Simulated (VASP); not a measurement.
# ZrS in VASP: single point with PBEsol

Aim: the single point of ZrS with PBEsol.

Program: VASP 6.6.1. These are calculated values, not measurements. Logs are shortened: lines on timing, memory, paths and dates and some standing lists are left out, and cuts for length are marked.

## Step 1: The cell of the first run

The typed cell holds 4 atoms: a = 3.653 Å, b = 3.653 Å, c = 5.166 Å, α = 90.00°, β = 90.00°, γ = 90.00°.

## Step 2: Single point, PBEsol

INCAR reads:

```
ALGO     = Normal         # electronic algorithm
EDIFF    = 1E-6           # SCF threshold, eV
ENCUT    = 500            # plane-wave cutoff, eV
GGA      = PS             # functional
GGA_COMPAT= False        
ISIF     = 2              # what is computed and relaxed
ISMEAR   = 0              # smearing method
LASPH    = True           # aspherical terms in the spheres
LCHARG   = False          # write CHGCAR
LREAL    = False          # projectors in reciprocal space
LWAVE    = False          # write WAVECAR
NBANDS   = 26             # bands
NELM     = 120            # most SCF steps
PREC     = Accurate       # precision mode
SIGMA    = 0.15           # smearing width, eV
```

KPOINTS reads:

```
k-points
0
Gamma
  10 10 8
```

POSCAR reads:

```
ZrS
1.0
    0.0000000000     -2.5830753501     -2.5830753501
    0.0000000000      2.5830753501     -2.5830753501
    5.1661507002      0.0000000000      0.0000000000
Zr S
2 2
Direct
    0.5001515300      0.5000061066      0.4999399385
    1.0001515300      1.0000061066     -0.0000600615
    0.4998484700      0.4999938934      0.0000600615
   -0.0001515300     -0.0000061066      0.5000600615
```

Potentials or basis: VASP PAW PBE potentials, release 64 (Zr_sv, S).

Started as:

```console
$ cat potpaw_PBE.64/Zr_sv/POTCAR potpaw_PBE.64/S/POTCAR > POTCAR
$ mpirun -np 1 vasp_std > vasp.out
```

OUTCAR:

```text
EDIFF = 1E-6
   ENCUT = 500
   GGA = PS
   ISIF = 2
   ISMEAR = 0
   LASPH = True
   LREAL = False
   NELM = 120
   PREC = Accurate

 ion  position               nearest neighbor table
   1  0.500  0.500  0.500-   4 2.58   4 2.58   3 2.58   3 2.58   4 2.58   4 2.58   2 3.65   2 3.65
                             2 3.65   2 3.65   2 3.65   2 3.65   2 3.65   2 3.65
   2  0.000  0.000  1.000-   3 2.58   3 2.58   4 2.58   4 2.58   3 2.58   3 2.58   1 3.65   1 3.65
                             1 3.65   1 3.65   1 3.65   1 3.65   1 3.65   1 3.65
   3  0.500  0.500  0.000-   2 2.58   2 2.58   1 2.58   1 2.58   2 2.58   2 2.58
   4  1.000  1.000  0.500-   1 2.58   1 2.58   2 2.58   2 2.58   1 2.58   1 2.58

  LATTYP: Found a simple tetragonal cell.
 ALAT       =     3.6530201927
 C/A-ratio  =     1.4142135624

  Lattice vectors:

 A1 = (   0.0000000000,  -2.5830753501,  -2.5830753501)
 A2 = (   0.0000000000,   2.5830753501,  -2.5830753501)
 A3 = (   5.1661507002,   0.0000000000,   0.0000000000)

Analysis of symmetry for initial positions (statically):
=====================================================================
 Subroutine PRICEL returns following result:

  LATTYP: Found a face centered cubic cell.
 ALAT       =     5.1661507002

  Lattice vectors:

 A1 = (  -2.5830753501,   0.0000000000,   2.5830753501)
 A2 = (  -2.5830753501,  -2.5830753501,   0.0000000000)
 A3 = (  -0.0000000000,  -2.5830753501,   2.5830753501)

   2 primitive cells build up your supercell.

 Routine SETGRP: Setting up the symmetry group for a
 simple tetragonal supercell.

 Subroutine GETGRP returns: Found  1 space group operations
 (whereof  1 operations were pure point group operations)
 out of a pool of 16 trial point group operations.

The static configuration has the point symmetry C_1 .

Analysis of symmetry for dynamics (positions and initial velocities):
=====================================================================
 Subroutine PRICEL returns following result:

  LATTYP: Found a face centered cubic cell.
 ALAT       =     5.1661507002

  Lattice vectors:

 A1 = (  -2.5830753501,   0.0000000000,   2.5830753501)
 A2 = (  -2.5830753501,  -2.5830753501,   0.0000000000)
 A3 = (  -0.0000000000,  -2.5830753501,   2.5830753501)

   2 primitive cells build up your supercell.

 Routine SETGRP: Setting up the symmetry group for a
 simple tetragonal supercell.

 Subroutine GETGRP returns: Found  1 space group operations
 (whereof  1 operations were pure point group operations)
 out of a pool of 16 trial point group operations.

The dynamic configuration has the point symmetry C_1 .

 Subroutine INISYM returns: Found  1 space group operations
 (whereof  1 operations are pure point group operations),
 and found     2 'primitive' translations

----------------------------------------------------------------------------------------

                                     Primitive cell

  volume of cell :      34.4700

  direct lattice vectors                    reciprocal lattice vectors
    -2.583075350  0.000000000  2.583075350    -0.193567718  0.193567718  0.193567718
    -2.583075350 -2.583075350  0.000000000    -0.193567718 -0.193567718 -0.193567718
    -0.000000000 -2.583075350  2.583075350     0.193567718 -0.193567718  0.193567718

  length of vectors
     3.653020193  3.653020193  3.653020193     0.335269122  0.335269122  0.335269122

  position of ions in fractional coordinates (direct lattice)
     0.999908532  0.000211591  0.999933832
     0.500091468  0.499788409  0.500066168

  ion indices of the primitive-cell ions
   primitive index   ion index
                 1           1
                 2           3

----------------------------------------------------------------------------------------

 KPOINTS: k-points

Automatic generation of k-mesh.
 Grid dimensions read from file:
 generate k-points for:   10   10    8

 Generating k-lattice:

  Cartesian coordinates                     Fractional coordinates (reciprocal lattice)
     0.000000000 -0.019356772 -0.019356772     0.100000000  0.000000000  0.000000000
     0.000000000  0.019356772 -0.019356772     0.000000000  0.100000000  0.000000000
     0.024195965  0.000000000  0.000000000     0.000000000  0.000000000  0.125000000

  Length of vectors
     0.027374609  0.027374609  0.024195965

  Shift w.r.t. Gamma in fractional coordinates (k-lattice)
     0.000000000  0.000000000  0.000000000

 Subroutine IBZKPT returns following result:
 ===========================================

 Found    404 irreducible k-points:

 Following reciprocal coordinates:
            Coordinates               Weight
  0.000000  0.000000  0.000000      1.000000
  0.100000  0.000000  0.000000      2.000000
  0.000000  0.100000  0.000000      2.000000
  0.200000  0.000000  0.000000      2.000000
  0.000000  0.200000  0.000000      2.000000
  0.300000  0.000000  0.000000      2.000000
[... 16 lines left out ...]
 -0.100000  0.400000  0.000000      2.000000
 -0.400000  0.100000  0.000000      2.000000
 [... further k-points ...]
   k-points           NKPTS =    404   k-points in BZ     NKDIM =    404   number of bands    NBANDS=     26
   number of dos      NEDOS =    301   number of ions     NIONS =      4
   total plane-waves  NPLWV =  31360
   dimension x,y,z NGX =    28 NGY =   28 NGZ =   40
   dimension x,y,z NGXF=    56 NGYF=   56 NGZF=   80
   ions per type =               2   2
   NGX,Y,Z   is equivalent  to a cutoff of  12.74, 12.74, 12.87 a.u.
   NGXF,Y,Z  is equivalent  to a cutoff of  25.49, 25.49, 25.74 a.u.
 SYSTEM =  unknown system
   PREC   = accura    normal or accurate (medium, high low for compatibility)
   ISTART =      0    job   : 0-new  1-cont  2-samecut
   ICHARG =      2    charge: 1-file 2-atom 10-const
   ISPIN  =      1    spin polarized calculation?
   LNONCOLLINEAR =      F non collinear calculations
   LSORBIT =      F    spin-orbit coupling
   LASPH  =      T    aspherical Exc in radial PAW
   ENCUT  =  500.0 eV  36.75 Ry    6.06 a.u.   6.66  6.66  9.42*2*pi/ulx,y,z
   NELM   =    120;   NELMIN=  2; NELMDL= -5     # of ELM steps
   EDIFF  = 0.1E-05   stopping-criterion for ELM
   LREAL  =      F    real-space projection
   EDIFFG = 0.1E-04   stopping-criterion for IOM
   NSW    =      0    number of steps for IOM
   IBRION =     -1    ionic relax: 0-MD 1-quasi-New 2-CG
   NFREE  =      0    steps in history (QN), initial steepest desc. (CG)
   ISIF   =      2    stress and relaxation
   ISYM   =      2    0-nonsym 1-usesym 2-fastsym
   POTIM  = 0.5000    time-step for ionic-motion
   TEBEG  =    0.0;   TEEND  =   0.0 temperature during run
   PSTRESS=    0.0 pullay stress
   NELECT =      36.0000    total number of electrons
   NUPDOWN=      -1.0000    fix difference up-down
   EMIN   =  10.00;   EMAX   =-10.00  energy-range for DOS
   EFERMI =   0.00;   METHOD = LEGACY
   ISMEAR =     0;   SIGMA  =   0.15  broadening in eV -4-tet -1-fermi 0-gaus
   EFERMI_NEDOS =   21; number of points for ismear=-14 and -15
   IALGO  =     38    algorithm
   IMIX   =      4    mixing-type and parameters
     AMIX     =   0.40;   BMIX     =  1.00
     AMIX_MAG =   1.60;   BMIX_MAG =  1.00
  volume/ion in A,a.u.               =      17.23       116.31
  Fermi-wavevector in a.u.,A,eV,Ry     =   1.318313  2.491251 23.646240  1.737950
  Thomas-Fermi vector in A             =   2.448292
   LORBIT       =      0    0 simple, 1 ext, 2 COOP (PROOUT), +10 PAW based schemes
   GGA     = PS    functional components
   LHFCALC =     F    Hartree Fock is set to
   AEXX    =    0.0000 exact exchange contribution
   IVDW    =     0    specifies the selected vdW correction
   LEPSILON=     F    determine dielectric tensor
   LRPA    =     F    only Hartree local field effects (RPA)
 non-spin polarized calculation
 Gauss-broadening in eV      SIGMA  =   0.15
  energy-cutoff  :      500.00
  volume of cell :       68.94
 maximum number of plane-waves:      1772
   NGX = 13   NGY = 13   NGZ = 19

 number of electron      36.0000004 magnetization

 Free energy of the ion-electron system (eV)
  ---------------------------------------------------
  ext. energy  EPLUGINS =         0.00000000
  ---------------------------------------------------
  free energy    TOTEN  =       -33.04261894 eV

  energy without entropy =      -33.01427743  energy(sigma->0) =      -33.02844819

 E-fermi :  11.2450     XC(G=0): -11.6942

 val. band max:       11.2430063226   @ k =   0.5000   0.5000   0.5000
 cond. band min:      11.2499106226   @ k =  -0.3000   0.3000   0.0000
 fundamental gap:      0.0069043000
 Fermi energy:        11.2449980062

 k-point     1 :       0.0000    0.0000    0.0000
  band No.  band energies     occupation
      1     -38.5662      2.00000
      2     -38.5220      2.00000
      3     -16.8958      2.00000
      4     -16.6977      2.00000
      5     -16.6977      2.00000
      6     -16.5662      2.00000
[... 18 lines left out ...]
     25      13.7649      0.00000
     26      13.7650      0.00000

 k-point     2 :       0.1000    0.0000    0.0000
  band No.  band energies     occupation
      1     -38.5640      2.00000
      2     -38.5220      2.00000
      3     -16.8862      2.00000
      4     -16.7173      2.00000
      5     -16.6919      2.00000
      6     -16.5931      2.00000
[... 18 lines left out ...]
     25      13.7059      0.00000
     26      13.8259      0.00000

 k-point     3 :       0.0000    0.1000    0.0000
  band No.  band energies     occupation
      1     -38.5640      2.00000
      2     -38.5220      2.00000
      3     -16.8862      2.00000
      4     -16.7173      2.00000
      5     -16.6919      2.00000
      6     -16.5931      2.00000
[... 572 lines left out ...]
 k-point    23 :      -0.1000    0.4000    0.0000
  band No.  band energies     occupation
      1     -38.5393      2.00000
      2     -38.5262      2.00000
      3     -16.8613      2.00000
      4     -16.8270      2.00000
      5     -16.7624      2.00000
      6     -16.6645      2.00000
[... 18 lines left out ...]
     25      14.9585      0.00000
     26      15.5375      0.00000

 k-point    24 :      -0.4000    0.1000    0.0000
  band No.  band energies     occupation
      1     -38.5393      2.00000
      2     -38.5262      2.00000
      3     -16.8613      2.00000
      4     -16.8270      2.00000
      5     -16.7624      2.00000
      6     -16.6645      2.00000
[... 18 lines left out ...]
     25      14.9585      0.00000
     26      15.5375      0.00000

 [... further k-points ...]

------------------------ aborting loop because EDIFF is reached ----------------------------------------

  FORCE on cell =-STRESS in cart. coord.  units (eV):
  Direction    XX          YY          ZZ          XY          YZ          ZX
  --------------------------------------------------------------------------------------
  -------------------------------------------------------------------------------------
  Total       -0.1134808      0.1845084      0.1845189     -0.0000080     -0.0000141     -0.0000069
  in kB       -2.6373144      4.2880066      4.2882508     -0.0001850     -0.0003288     -0.0001603
  external PRESSURE =       1.9796477 kB  Pullay stress =       0.0000000 kB

 VOLUME and BASIS-vectors are now :
 -----------------------------------------------------------------------------
  energy-cutoff  :      500.00
  volume of cell :       68.94
      direct lattice vectors                 reciprocal lattice vectors
     0.000000000 -2.583075350 -2.583075350     0.000000000 -0.193567718 -0.193567718
     0.000000000  2.583075350 -2.583075350     0.000000000  0.193567718 -0.193567718
     5.166150700  0.000000000  0.000000000     0.193567718  0.000000000  0.000000000

 POSITION                                       TOTAL-FORCE (eV/Angst)
 -----------------------------------------------------------------------------------
      2.58277     -0.00038     -2.58348         0.003530      0.004588      0.004973
      5.16584     -0.00038     -0.00041         0.003530      0.004588      0.004973
      0.00031      0.00038     -2.58267        -0.003530     -0.004588     -0.004973
      2.58339      0.00038     -5.16574        -0.003530     -0.004588     -0.004973
 -----------------------------------------------------------------------------------
    total drift:                                0.000006      0.000006      0.000006

  FREE ENERGIE OF THE ION-ELECTRON SYSTEM (eV)
  ---------------------------------------------------
  free  energy   TOTEN  =       -33.0426189406 eV

  energy  without entropy=      -33.0142774322  energy(sigma->0) =      -33.02844819
```

It took 15 min on 1 thread of Oxide Virtual Turin-like, shared host; peak memory 0.56 GiB.

Results:

| Item | Value |
| --- | --- |
| Free energy | -33.0426 eV |
| Pressure | 0.2 GPa |
| Largest force | 0.008 eV/Å |
| Band gap on the k mesh | zero (bands 18 and 19 overlap by 3.05 eV) |

Forces in eV/Å, atoms in the order of the input:
```
Zr   0.004  0.005  0.005
Zr   0.004  0.005  0.005
S   -0.004 -0.005 -0.005
S   -0.004 -0.005 -0.005
```

Caveat: the PAW data sets were made with another functional, which shifts forces and pressure a little.
